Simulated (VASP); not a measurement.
A run of VASP 6.6.1 is set up as follows.

The input INCAR:

```
ALGO = Normal
EDIFF = 1E-6
ENCUT = 520
GGA = PS
ISIF = 2
ISMEAR = -1
IVDW = 12
LASPH = True
LCHARG = True
LELF = True
LREAL = False
LVHAR = True
LWAVE = False
NBANDS = 18
NELM = 60
PREC = Accurate
SIGMA = 0.05
```

KPOINTS

```
k-points
0
Gamma
  8 8 6
```

POSCAR

```
P
1.0
    1.6586556482     -5.5012310827      0.0000000000
    1.6586556482      5.5012310827      0.0000000000
    0.0000000000      0.0000000000      4.5737267689
P
4
Direct
    0.9041431300      0.0958568700      0.5888151700
    0.0958568700      0.9041431300      0.4111848300
    0.5958568700      0.4041431300      0.0888151700
    0.4041431300      0.5958568700      0.9111848300
```

Potentials or basis: VASP PAW PBE potentials, release 64 (P).

Run with:

```bash
$ cat potpaw_PBE.64/P/POTCAR > POTCAR
$ mpirun -np 1 vasp_std > vasp.out
```

Task: Predict the pressure.

Result: -4.2 GPa.

Task: What does it give for the dispersion energy per atom?

Result: -0.268 eV.

Forces in eV/Å, atoms in the order of the input:
```
P    0.000 -0.014 -0.142
P    0.000  0.014  0.142
P    0.000  0.014 -0.142
P    0.000 -0.014  0.142
```

Caveat: the cell stands under tension; the PAW data sets were made with another functional, which shifts forces and pressure a little.

Cost: the PBEsol+D3(BJ) single point behind this (4 atoms in its input) took 2.1 min on one MPI rank of Intel Xeon Platinum 8375C (Ice Lake). The host was shared with other jobs.
